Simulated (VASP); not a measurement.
# Si4O7 (a cell with a defect) in VASP: a series of runs

Si4O7 (a cell with a defect) is run at these levels: PBE; tasks: single point.

Program: VASP 6.6.1. These are calculated values, not measurements. Logs are shortened: lines on timing, memory, paths and dates and some standing lists are left out, and cuts for length are marked.

## Step 1: The cell of the first run

The cell holds a defect, 11 atoms: a = 5.080 Å, b = 5.080 Å, c = 7.091 Å, α = 90.00°, β = 90.00°, γ = 90.00°.

## Step 2: Single point, PBE

INCAR

```
SYSTEM = Si4O7
PREC = Accurate ; ENCUT = 520
EDIFF = 1E-6 ; ISMEAR = 0
SIGMA = 0.05 ; LREAL = .False.
LASPH = .True. ; NELM = 60
ALGO = Normal ; ISIF = 2
LWAVE = .False. ; LCHARG = .True.
GGA = PE ; LELF = .True.
LVHAR = .True. ; NBANDS = 40
```

KPOINTS

```
Automatic mesh
0
Gamma
  4 4 4
  0 0 0
```

POSCAR

```
Si4O7
1.0
    5.0799801732      0.0000000000      0.0000000000
    0.0000000000      5.0799801732      0.0000000000
    0.0000000000      0.0000000000      7.0914769300
Si O
4 7
Direct
    0.2944292339      0.2944292339      0.0000000000
    0.2055707661      0.7944292339      0.2500000000
    0.7055707661      0.7055707661      0.5000000000
    0.7944292339      0.2055707661      0.7500000000
    0.4053663613      0.7409644515      0.4248320116
    0.7590355485      0.9053663613      0.6748320116
    0.5946336387      0.2590355485      0.9248320116
    0.7409644515      0.4053663613      0.5751679884
    1.0599213913      1.1458659796      0.2559328464
    0.2590355485      0.5946336387      0.0751679884
    0.0946336387      0.2409644515      0.8251679884
```

Potentials or basis: VASP PAW PBE potentials, release 64 (Si, O).

The run is started by

```console
$ cat potpaw_PBE.64/Si/POTCAR potpaw_PBE.64/O/POTCAR > POTCAR
$ mpirun -np 1 vasp_std > vasp.out
```

OUTCAR:

```text
SYSTEM = Si4O7
   PREC = Accurate
   ENCUT = 520
   EDIFF = 1E-6
   ISMEAR = 0
   LREAL = .False.
   LASPH = .True.
   NELM = 60
   ISIF = 2
   GGA = PE

 ion  position               nearest neighbor table
   1  0.294  0.294  0.000-  11 1.63  10 1.63   7 1.63   9 2.30   2 3.13   4 3.13   2 3.13   4 3.13

   2  0.206  0.794  0.250-   5 1.63  10 1.63   9 1.93   3 3.13   1 3.13   1 3.13   3 3.13
   3  0.706  0.706  0.500-   6 1.63   5 1.63   8 1.63   4 3.13   2 3.13   4 3.13   2 3.13
   4  0.794  0.206  0.750-   7 1.63   8 1.63   6 1.63  11 1.63   1 3.13   3 3.13   3 3.13   1 3.13

   5  0.405  0.741  0.425-   2 1.63   3 1.63
   6  0.759  0.905  0.675-   3 1.63   4 1.63
   7  0.595  0.259  0.925-   4 1.63   1 1.63
   8  0.741  0.405  0.575-   4 1.63   3 1.63
   9  0.060  0.146  0.256-   2 1.93   1 2.30
  10  0.259  0.595  0.075-   2 1.63   1 1.63
  11  0.095  0.241  0.825-   1 1.63   4 1.63

  LATTYP: Found a simple tetragonal cell.
 ALAT       =     5.0799801732
 C/A-ratio  =     1.3959654739

  Lattice vectors:

 A1 = (   5.0799801732,   0.0000000000,   0.0000000000)
 A2 = (   0.0000000000,   5.0799801732,   0.0000000000)
 A3 = (   0.0000000000,   0.0000000000,   7.0914769300)

Analysis of symmetry for initial positions (statically):
=====================================================================
 Subroutine PRICEL returns:
 Original cell was already a primitive cell.

 Routine SETGRP: Setting up the symmetry group for a
 simple tetragonal supercell.

 Subroutine GETGRP returns: Found  1 space group operations
 (whereof  1 operations were pure point group operations)
 out of a pool of 16 trial point group operations.

The static configuration has the point symmetry C_1 .

Analysis of symmetry for dynamics (positions and initial velocities):
=====================================================================
 Subroutine PRICEL returns:
 Original cell was already a primitive cell.

 Routine SETGRP: Setting up the symmetry group for a
 simple tetragonal supercell.

 Subroutine GETGRP returns: Found  1 space group operations
 (whereof  1 operations were pure point group operations)
 out of a pool of 16 trial point group operations.

The dynamic configuration has the point symmetry C_1 .

 Subroutine INISYM returns: Found  1 space group operations
[... 117 lines left out ...]
   EDIFFG = 0.1E-04   stopping-criterion for IOM
   NSW    =      0    number of steps for IOM
   IBRION =     -1    ionic relax: 0-MD 1-quasi-New 2-CG
   NFREE  =      0    steps in history (QN), initial steepest desc. (CG)
   ISIF   =      2    stress and relaxation
   ISYM   =      2    0-nonsym 1-usesym 2-fastsym
   POTIM  = 0.5000    time-step for ionic-motion
   TEBEG  =    0.0;   TEEND  =   0.0 temperature during run
   PSTRESS=    0.0 pullay stress
   NELECT =      58.0000    total number of electrons
   NUPDOWN=      -1.0000    fix difference up-down
   EMIN   =  10.00;   EMAX   =-10.00  energy-range for DOS
   EFERMI =   0.00;   METHOD = LEGACY
   ISMEAR =     0;   SIGMA  =   0.05  broadening in eV -4-tet -1-fermi 0-gaus
   EFERMI_NEDOS =   21; number of points for ismear=-14 and -15
   IALGO  =     38    algorithm
   IMIX   =      4    mixing-type and parameters
     AMIX     =   0.40;   BMIX     =  1.00
     AMIX_MAG =   1.60;   BMIX_MAG =  1.00
  volume/ion in A,a.u.               =      16.64       112.27
  Fermi-wavevector in a.u.,A,eV,Ry     =   1.116171  2.109257 16.950639  1.245837
  Thomas-Fermi vector in A             =   2.252782
   LORBIT       =      0    0 simple, 1 ext, 2 COOP (PROOUT), +10 PAW based schemes
   GGA     = PE    functional components
   LHFCALC =     F    Hartree Fock is set to
   AEXX    =    0.0000 exact exchange contribution
   IVDW    =     0    specifies the selected vdW correction
   LEPSILON=     F    determine dielectric tensor
   LRPA    =     F    only Hartree local field effects (RPA)
 non-spin polarized calculation
 Gauss-broadening in eV      SIGMA  =   0.05
  energy-cutoff  :      520.00
  volume of cell :      183.00
 maximum number of plane-waves:      4954
 NGX is ok and might be reduce to    40

 number of electron      57.9999989 magnetization

 Free energy of the ion-electron system (eV)
  ---------------------------------------------------
  ext. energy  EPLUGINS =         0.00000000
  ---------------------------------------------------
  free energy    TOTEN  =       -79.58065454 eV

  energy without entropy =      -79.58065454  energy(sigma->0) =      -79.58065454

 E-fermi :   2.7726     XC(G=0):  -8.0602

 val. band max:        2.5363107574   @ k =   0.5000   0.5000   0.5000
 cond. band min:       2.9894089189   @ k =   0.0000   0.0000   0.5000
 fundamental gap:      0.4530981614
 Fermi energy:         2.7725964644

 k-point     1 :       0.0000    0.0000    0.0000
  band No.  band energies     occupation
      1     -19.8901      2.00000
      2     -19.0116      2.00000
      3     -18.8743      2.00000
      4     -18.3412      2.00000
      5     -18.0779      2.00000
      6     -17.7174      2.00000
[... 1021 lines left out ...]
     39       9.4751      0.00000
     40       9.8455      0.00000

 [... further k-points ...]
[... 5 lines left out ...]
  --------------------------------------------------------------------------------------
  -------------------------------------------------------------------------------------
  Total       -6.1149623     -3.9778214     -4.9945631      1.9063301      0.6389932      6.6940892
  in kB      -53.5357187    -34.8253211    -43.7267659     16.6896778      5.5943047     58.6059015
  external PRESSURE =     -44.0292686 kB  Pullay stress =       0.0000000 kB

 VOLUME and BASIS-vectors are now :
 -----------------------------------------------------------------------------
  energy-cutoff  :      520.00
  volume of cell :      183.00
      direct lattice vectors                 reciprocal lattice vectors
     5.079980173  0.000000000  0.000000000     0.196851162  0.000000000  0.000000000
     0.000000000  5.079980173  0.000000000     0.000000000  0.196851162  0.000000000
     0.000000000  0.000000000  7.091476930     0.000000000  0.000000000  0.141014349

 POSITION                                       TOTAL-FORCE (eV/Angst)
 -----------------------------------------------------------------------------------
      1.49569      1.49569      0.00000        -1.876910     -0.083975      1.342030
      1.04430      4.03568      1.77287        -4.674917      2.322328      2.842337
      3.58429      3.58429      3.54574         2.780897      0.100382     -1.849641
      4.03568      1.04430      5.31861         0.104125     -0.373083     -1.049157
      2.05925      3.76408      3.01269        -0.276015      0.347650     -0.560607
      3.85589      4.59924      4.78556        -0.149302      0.412114      0.825262
      3.02073      1.31590      6.55842        -0.878684     -0.161316      0.994592
      3.76408      2.05925      4.07879        -0.290707     -0.559858      0.837433
      0.30440      0.74100      1.81494         4.370527     -3.086685     -3.503175
      1.31590      3.02073      0.53305         0.424744      1.188089     -0.267647
      0.48074      1.22409      5.85166         0.466241     -0.105647      0.388573
 -----------------------------------------------------------------------------------
    total drift:                                0.000506      0.000052     -0.000147

  FREE ENERGIE OF THE ION-ELECTRON SYSTEM (eV)
  ---------------------------------------------------
  free  energy   TOTEN  =       -79.5806545411 eV

  energy  without entropy=      -79.5806545411  energy(sigma->0) =      -79.58065454
```

stdout:

```text
POSCAR found type information on POSCAR SiO
 POSCAR found :  2 types and      11 ions
 scaLAPACK will be used
 LDA part: xc-table for (Slater+PW92), standard interpolation
 POSCAR, INCAR and KPOINTS ok, starting setup
 FFT: planning ... GRIDC
 FFT: planning ... GRID_SOFT
 FFT: planning ... GRID
 WAVECAR not read
 entering main loop
```

Run time: 4.6 min. Hardware: 1 thread of Intel Xeon 8481C, shared host; peak memory 0.38 GiB.

What came out:

| Quantity | Value |
| --- | --- |
| Free energy | -79.5807 eV |
| Pressure | -4.4 GPa |
| Largest force | 6.395 eV/Å |
| Band gap on the k mesh | 0.45 eV |

Forces in eV/Å, atoms in the order of the input:
```
Si  -1.877 -0.084  1.342
Si  -4.675  2.322  2.842
Si   2.781  0.100 -1.850
Si   0.104 -0.373 -1.049
O   -0.276  0.348 -0.561
O   -0.149  0.412  0.825
O   -0.879 -0.161  0.995
O   -0.291 -0.560  0.837
O    4.371 -3.087 -3.503
O    0.425  1.188 -0.268
O    0.466 -0.106  0.389
```

Stress tensor (GPa, compression positive):
```
-5.35  1.67  5.86
 1.67 -3.48  0.56
 5.86  0.56 -4.37
```

Caveat: the cell differs from its parent crystal (atoms taken out, atom 9 moved 0.750 of the way to it and +0.900 Å across, host rigid).

## Step 3: Single point, PBE

INCAR

```
SYSTEM = Si4O7
PREC     = Accurate       ! precision mode
ENCUT    = 520            ! plane-wave cutoff, eV
EDIFF    = 1E-6           ! SCF threshold, eV
ISMEAR   = 0              ! smearing method
SIGMA    = 0.05           ! smearing width, eV
LREAL    = .FALSE.        ! projectors in reciprocal space
LASPH    = .TRUE.         ! aspherical terms in the spheres
NELM     = 100            ! most SCF steps
ALGO     = Normal         ! electronic algorithm
ISIF     = 2              ! what is computed and relaxed
LWAVE    = .FALSE.        ! write WAVECAR
LCHARG   = .FALSE.        ! write CHGCAR
GGA      = PE             ! functional
NBANDS   = 40             ! bands
```

KPOINTS

```
regular mesh
0
G
  4 4 4
  0 0 0
```

POSCAR, as its differences from that of step 2:

```diff
@@ -16,3 +16,3 @@
     0.7409644515      0.4053663613      0.5751679884
-    1.0599213913      1.1458659796      0.2559328464
+    0.9892658838      0.8429350711      0.2875839942
     0.2590355485      0.5946336387      0.0751679884
```

Potentials or basis: VASP PAW PBE potentials, release 64 (Si, O).

The run is started by

```console
$ cat potpaw_PBE.64/Si/POTCAR potpaw_PBE.64/O/POTCAR > POTCAR
$ mpirun -np 1 vasp_std > vasp.out
```

It took 4.4 min on 1 thread of Intel Xeon 8481C, shared host; peak memory 0.38 GiB.

It converged, with:

- Free energy: -73.0632 eV
- Pressure: 17.8 GPa
- Largest force: 59.014 eV/Å
- Band gap on the k mesh: 1.05 eV

Forces on the atoms (eV/Å):
```
Si   -0.213  -2.435   2.414
Si   52.448  -8.889 -15.664
Si    0.157   0.780  -0.255
Si    0.490   0.153   1.308
O     1.861  -0.320   0.567
O     0.132  -0.552  -0.879
O     0.968   0.163  -1.019
O     0.197   0.858  -1.176
O   -55.839  10.343  16.055
O     0.427  -0.188  -0.245
O    -0.629   0.086  -1.105
```

Stress tensor (GPa, compression positive):
```
 51.89 -13.62  -9.81
-13.62   0.16   6.77
 -9.81   6.77   1.42
```

Levels at points of the mesh, in eV from the valence-band top:
```csv
k point,band 26,band 27,band 28,band 29,band 30,band 31,band 32,band 33
"(0.00, 0.00, 0.00)",-4.20,-3.89,-3.38,-1.30,1.34,3.92,4.15,4.81
"(0.50, 0.00, 0.00)",-4.23,-4.11,-3.73,-0.89,1.26,3.82,4.20,4.86
"(0.00, 0.50, 0.00)",-4.17,-3.89,-3.50,-0.08,1.10,3.11,4.60,4.86
"(0.50, 0.50, 0.00)",-4.34,-3.96,-3.61,-0.10,1.49,3.03,4.10,4.69
"(0.00, 0.00, 0.50)",-4.08,-3.89,-3.55,-0.97,1.05,3.59,4.28,4.72
"(0.50, 0.00, 0.50)",-4.36,-4.00,-3.62,-1.03,1.41,3.88,4.34,4.41
"(0.00, 0.50, 0.50)",-4.19,-3.90,-3.37,-0.24,1.32,3.11,4.15,5.21
"(0.50, 0.50, 0.50)",-4.33,-4.08,-3.63,0.00,1.47,3.02,4.54,4.69
```

Caveat: the cell differs from its parent crystal (atoms taken out, atom 9 moved 0.250 of the way to it and +0.000 Å across, host rigid); atoms lie so close that the PAW spheres overlap strongly, which falsifies energies and pressures.
